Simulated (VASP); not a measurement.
Input of a VASP 6.6.1 run:

The input POSCAR:

```
HfC
1.0
    3.2747750820      0.0000000000      0.0000000000
    1.6373875410      2.8360384127      0.0000000000
    1.6373875410      0.9453461376      2.6738426577
Hf C
1 1
Direct
    0.5000000000      0.5000000000      0.5000000000
    0.0000000000      0.0000000000      0.0000000000
```

The input INCAR.step1:

```
SYSTEM = HfC
PREC = Accurate
ENCUT = 660
ISMEAR = 1
SIGMA = 0.1
LREAL = .False.
LASPH = .True.
NELM = 120
NBANDS = 14
GGA = PE
ALGO = Normal
EDIFF = 1E-5
LWAVE = .True.
LCHARG = .False.
GGA_COMPAT = .False.
```

Contents of INCAR.step2:

```
SYSTEM = HfC
PREC = Accurate
ENCUT = 660
EDIFF = 1E-6
ISMEAR = 1
SIGMA = 0.1
LREAL = .False.
LASPH = .True.
NELM = 120
ALGO = Normal
ISIF = 2
LWAVE = .False.
LCHARG = .False.
METAGGA = R2SCAN
LMIXTAU = .True.
LUSE_VDW = .True.
IVDW_NL = 2
BPARAM = 11.95
CPARAM = 0.0093
NBANDS = 14
ISTART = 1
GGA_COMPAT = .False.
```

Contents of KPOINTS:

```
Automatic mesh
0
Gamma
  11 11 11
  0 0 0
```

Potentials or basis: VASP PAW PBE potentials, release 64 (Hf_pv, C).

The run is started by

```console
$ cat potpaw_PBE.64/Hf_pv/POTCAR potpaw_PBE.64/C/POTCAR > POTCAR
$ cp INCAR.step1 INCAR
$ mpirun -np 1 vasp_std > vasp.out
$ cp INCAR.step2 INCAR
$ mpirun -np 1 vasp_std > vasp.out
```

Estimate the pressure.

-0.7 GPa.

Estimate the band gap on the k mesh.

zero (bands 7 and 8 overlap by 1.49 eV).

Caveat: the PAW data sets were made with another functional, which shifts forces and pressure a little; spin-orbit coupling is left out, which moves the levels of the heavy elements.

Timing: the VASP run behind this (2 atoms in its input) needed 3.5 min of wall time on one MPI rank of Intel Xeon 8481C. The host was shared with other jobs.
